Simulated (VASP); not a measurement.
# SnSe2 (P-3m1) in VASP: further runs, part 2 of 2

VASP 6.6.1.

## 3. Relaxation of cell and atoms, PBEsol, target pressure 10 GPa, at which the enthalpy is minimised

This run uses another cell than the first one, of 25.73 Å³/atom.

Input file INCAR:

```
SYSTEM = SnSe2
ALGO = Normal
EDIFF = 1E-7
EDIFFG = -0.02
ENCUT = 500
GGA = PS
GGA_COMPAT = .FALSE.
IBRION = 2
ISIF = 3
ISMEAR = -1
LASPH = .TRUE.
LCHARG = .FALSE.
LREAL = .FALSE.
LWAVE = .FALSE.
NELM = 120
NELMIN = 4
NSW = 80
PREC = Accurate
PSTRESS = 100.0
SIGMA = 0.05
```

Input file KPOINTS:

```
k-points
0
G
  6 6 4
  0 0 0
```

Input file POSCAR:

```
SnSe2
1.0
    3.8110000000      0.0000000000      0.0000000000
   -1.9055000000      3.3004228100      0.0000000000
    0.0000000000      0.0000000000      6.1360000000
Sn Se
1 2
Direct
    0.0000000000      0.0000000000      0.0000000000
    0.3333333333      0.6666666667      0.2490000000
    0.6666666667      0.3333333333      0.7510000000
```

Potentials or basis: VASP PAW PBE potentials, release 64 (Sn_d, Se).

Launch:

```console
$ cat potpaw_PBE.64/Sn_d/POTCAR potpaw_PBE.64/Se/POTCAR > POTCAR
$ mpirun -np 1 vasp_std > vasp.out
```

OUTCAR:

```text
SYSTEM = SnSe2
   EDIFF = 1E-7
   EDIFFG = -0.02
   ENCUT = 500
   GGA = PS
   IBRION = 2
   ISIF = 3
   ISMEAR = -1
   LASPH = .TRUE.
   LREAL = .FALSE.
   NELM = 120
   NELMIN = 4
   NSW = 80
   PREC = Accurate
   PSTRESS = 100.0

 ion  position               nearest neighbor table
   1  0.000  0.000  0.000-   2 2.68   3 2.68   3 2.68   2 2.68   3 2.68   2 2.68
   2  0.333  0.667  0.249-   1 2.68   1 2.68   1 2.68
   3  0.667  0.333  0.751-   1 2.68   1 2.68   1 2.68

  LATTYP: Found a hexagonal cell.
 ALAT       =     3.8110000000
 C/A-ratio  =     1.6100760955

  Lattice vectors:

 A1 = (   3.8110000000,   0.0000000000,   0.0000000000)
 A2 = (  -1.9055000000,   3.3004228100,   0.0000000000)
 A3 = (   0.0000000000,   0.0000000000,   6.1360000000)

Analysis of symmetry for initial positions (statically):
=====================================================================
 Subroutine PRICEL returns:
 Original cell was already a primitive cell.

 Routine SETGRP: Setting up the symmetry group for a
 hexagonal supercell.

 Subroutine GETGRP returns: Found 12 space group operations
 (whereof 12 operations were pure point group operations)
 out of a pool of 24 trial point group operations.

The static configuration has the point symmetry D_3d.

Analysis of symmetry for dynamics (positions and initial velocities):
=====================================================================
 Subroutine PRICEL returns:
 Original cell was already a primitive cell.

 Routine SETGRP: Setting up the symmetry group for a
 hexagonal supercell.

 Subroutine GETGRP returns: Found 12 space group operations
 (whereof 12 operations were pure point group operations)
 out of a pool of 24 trial point group operations.

The dynamic configuration has the point symmetry D_3d.

 Subroutine INISYM returns: Found 12 space group operations
 (whereof 12 operations are pure point group operations),
 and found     1 'primitive' translations

----------------------------------------------------------------------------------------

                                     Primitive cell

  volume of cell :      77.1781

  direct lattice vectors                    reciprocal lattice vectors
     3.811000000  0.000000000  0.000000000     0.262398321  0.151495741  0.000000000
    -1.905500000  3.300422810  0.000000000     0.000000000  0.302991482  0.000000000
     0.000000000  0.000000000  6.136000000     0.000000000  0.000000000  0.162972621

  length of vectors
     3.811000000  3.810999997  6.136000000     0.302991482  0.302991482  0.162972621

  position of ions in fractional coordinates (direct lattice)
     0.000000000  0.000000000  0.000000000
     0.333333333  0.666666667  0.249000000
     0.666666667  0.333333333  0.751000000

  ion indices of the primitive-cell ions
   primitive index   ion index
                 1           1
                 2           2
                 3           3

----------------------------------------------------------------------------------------

 KPOINTS: k-points

Automatic generation of k-mesh.
 Grid dimensions read from file:
 generate k-points for:    6    6    4

 Generating k-lattice:

  Cartesian coordinates                     Fractional coordinates (reciprocal lattice)
     0.043733053  0.025249290  0.000000000     0.166666667  0.000000000  0.000000000
     0.000000000  0.050498580  0.000000000     0.000000000  0.166666667  0.000000000
     0.000000000  0.000000000  0.040743155     0.000000000  0.000000000  0.250000000

  Length of vectors
     0.050498580  0.050498580  0.040743155

  Shift w.r.t. Gamma in fractional coordinates (k-lattice)
     0.000000000  0.000000000  0.000000000

 Subroutine IBZKPT returns following result:
 ===========================================

 Found     24 irreducible k-points:

 Following reciprocal coordinates:
            Coordinates               Weight
  0.000000  0.000000  0.000000      1.000000
  0.166667 -0.000000  0.000000      6.000000
  0.333333 -0.000000  0.000000      6.000000
  0.500000 -0.000000  0.000000      3.000000
  0.166667  0.166667  0.000000      6.000000
  0.333333  0.166667  0.000000     12.000000
[... 16 lines left out ...]
  0.333333  0.166667  0.500000     12.000000
  0.333333  0.333333  0.500000      2.000000
   k-points           NKPTS =     24   k-points in BZ     NKDIM =     24   number of bands    NBANDS=     17
   number of dos      NEDOS =    301   number of ions     NIONS =      3
   total plane-waves  NPLWV =  37632
   dimension x,y,z NGX =    28 NGY =   28 NGZ =   48
   dimension x,y,z NGXF=    56 NGYF=   56 NGZF=   96
   ions per type =               1   2
   NGX,Y,Z   is equivalent  to a cutoff of  12.21, 12.21, 13.00 a.u.
   NGXF,Y,Z  is equivalent  to a cutoff of  24.43, 24.43, 26.01 a.u.
 SYSTEM =  SnSe2
   PREC   = accura    normal or accurate (medium, high low for compatibility)
   ISTART =      0    job   : 0-new  1-cont  2-samecut
   ICHARG =      2    charge: 1-file 2-atom 10-const
   ISPIN  =      1    spin polarized calculation?
   LNONCOLLINEAR =      F non collinear calculations
   LSORBIT =      F    spin-orbit coupling
   LASPH  =      T    aspherical Exc in radial PAW
   ENCUT  =  500.0 eV  36.75 Ry    6.06 a.u.   6.95  6.95 11.19*2*pi/ulx,y,z
   NELM   =    120;   NELMIN=  4; NELMDL= -5     # of ELM steps
   EDIFF  = 0.1E-06   stopping-criterion for ELM
   LREAL  =      F    real-space projection
   EDIFFG = -.2E-01   stopping-criterion for IOM
   NSW    =     80    number of steps for IOM
   IBRION =      2    ionic relax: 0-MD 1-quasi-New 2-CG
   NFREE  =      1    steps in history (QN), initial steepest desc. (CG)
   ISIF   =      3    stress and relaxation
   ISYM   =      2    0-nonsym 1-usesym 2-fastsym
   POTIM  = 0.5000    time-step for ionic-motion
   TEBEG  =    0.0;   TEEND  =   0.0 temperature during run
   PSTRESS=  100.0 pullay stress
   NELECT =      26.0000    total number of electrons
   NUPDOWN=      -1.0000    fix difference up-down
   EMIN   =  10.00;   EMAX   =-10.00  energy-range for DOS
   EFERMI =   0.00;   METHOD = LEGACY
   ISMEAR =    -1;   SIGMA  =   0.05  broadening in eV -4-tet -1-fermi 0-gaus
   EFERMI_NEDOS =   21; number of points for ismear=-14 and -15
   IALGO  =     38    algorithm
   IMIX   =      4    mixing-type and parameters
     AMIX     =   0.40;   BMIX     =  1.00
     AMIX_MAG =   1.60;   BMIX_MAG =  1.00
  volume/ion in A,a.u.               =      25.73       173.61
  Fermi-wavevector in a.u.,A,eV,Ry     =   1.139116  2.152617 17.654722  1.297585
  Thomas-Fermi vector in A             =   2.275820
   LORBIT       =      0    0 simple, 1 ext, 2 COOP (PROOUT), +10 PAW based schemes
   GGA     = PS    functional components
   LHFCALC =     F    Hartree Fock is set to
   AEXX    =    0.0000 exact exchange contribution
   IVDW    =     0    specifies the selected vdW correction
   LEPSILON=     F    determine dielectric tensor
   LRPA    =     F    only Hartree local field effects (RPA)
 conjugate gradient relaxation of ions
 non-spin polarized calculation
  energy-cutoff  :      500.00
  volume of cell :       77.18
 maximum number of plane-waves:      1968
   NGX = 13   NGY = 13   NGZ = 23

--------------------------------------- Ionic step        1  -------------------------------------------

 number of electron      26.0000006 magnetization

 Free energy of the ion-electron system (eV)
  ---------------------------------------------------
  ext. energy  EPLUGINS =         0.00000000
  ---------------------------------------------------
  free energy    TOTEN  =       -12.93304367 eV

  energy without entropy =      -12.93299428  energy(sigma->0) =      -12.93301898

 E-fermi :   4.4273     XC(G=0):  -9.6368

 val. band max:        4.0606540870   @ k =   0.0000   0.0000   0.0000
 cond. band min:       4.8004757770   @ k =   0.5000  -0.0000   0.2500
 fundamental gap:      0.7398216900
 Fermi energy:         4.4272668580

 k-point     1 :       0.0000    0.0000    0.0000
  band No.  band energies     occupation
      1     -17.1102      2.00000
      2     -17.1102      2.00000
      3     -17.0720      2.00000
      4     -17.0555      2.00000
      5     -17.0555      2.00000
      6      -9.9720      2.00000
[... 581 lines left out ...]
  energy  without entropy=      -12.6815198689  energy(sigma->0) =      -12.68153088

  enthalpy is  TOTEN    =        -8.3042833635 eV   P V=        4.3772585350

[... ionic steps 4 to 8 ...]

--------------------------------------- Ionic step        9  -------------------------------------------

 number of electron      26.0000001 magnetization

------------------------ aborting loop because EDIFF is reached ----------------------------------------
[... 73 lines left out ...]
--------------------------------------- Ionic step       11  -------------------------------------------

 number of electron      25.9999998 magnetization

 Free energy of the ion-electron system (eV)
  ---------------------------------------------------
  ext. energy  EPLUGINS =         0.00000000
  ---------------------------------------------------
  free energy    TOTEN  =       -12.67137730 eV

  energy without entropy =      -12.66665750  energy(sigma->0) =      -12.66901740

 E-fermi :   6.8957     XC(G=0): -10.6589

 val. band max:        6.8864311945   @ k =   0.1667  -0.0000   0.0000
 cond. band min:       6.9967872088   @ k =   0.0000   0.3333   0.2500
 fundamental gap:      0.1103560143
 Fermi energy:         6.8957153618

 k-point     1 :       0.0000    0.0000    0.0000
  band No.  band energies     occupation
      1     -14.9503      2.00000
      2     -14.9503      2.00000
      3     -14.9075      2.00000
      4     -14.8863      2.00000
      5     -14.8863      2.00000
      6      -8.6095      2.00000
[... 503 lines left out ...]
  energy  without entropy=      -12.6666575003  energy(sigma->0) =      -12.66901740

  enthalpy is  TOTEN    =        -8.6571225485 eV   P V=        4.0142547549

 reached required accuracy - stopping structural energy minimisation
```

Wall time 2.8 min (1 thread of Intel Xeon (Emerald Rapids), shared host); peak memory 0.21 GiB.

What came out:

- Free energy: -12.6714 eV
- Relaxed volume: 21.44 Å³/atom
- Relaxed cell: a = 3.720 Å, b = 3.720 Å, c = 5.366 Å, α = 90.00°, β = 90.00°, γ = 120.00°
- Space group after relaxing (to 0.1 Å): P-3m1 (No. 164)
- Energy change on relaxing (the run minimises the enthalpy): +87.2 meV/atom
- Ionic steps: 11
- Pressure after relaxing: 10.0 GPa
- Band gap on the k mesh: zero (bands 13 and 14 overlap by 0.59 eV)

Step by step:
```
step  energy change (eV)  largest force (eV/Å)  pressure (GPa)  volume (Å³)
   1              0.0000                0.6139            2.66        77.18
   2              0.7252                2.3647           20.82        64.75
   3              0.2515                1.4760           11.02        70.13
   4              0.2246                0.8345           10.52        68.04
   5              0.3140                0.1287           10.39        65.61
   6              0.2535                0.0612            9.61        65.24
   7              0.2491                0.0892            9.46        64.54
   8              0.2522                0.1003            9.49        64.49
   9              0.3127                0.1023           11.51        63.56
  10              0.2708                0.0347           10.15        64.17
  11              0.2617                0.0016           10.02        64.32
```

Final structure:
```
CELL_PARAMETERS angstrom
3.72017 0.00000 0.00000
-1.86008 3.22176 0.00000
0.00000 0.00000 5.36612
ATOMIC_POSITIONS crystal
Sn 0.00000 0.00000 0.00000
Se 0.33333 0.66667 0.29464
Se 0.66667 0.33333 0.70536
```

Caveat: the cell is relaxed towards a set pressure, so the run minimises the enthalpy, not the energy; the volume moved by over 15 % at a fixed basis, so the end points are rough; semilocal functionals underestimate gaps, and a narrow one can read as zero; the PAW data sets were made with another functional, which shifts forces and pressure a little; spin-orbit coupling is left out, which moves the levels of the heavy elements.

The gap in the log of VASP goes by the Fermi energy; the results here count the filled bands.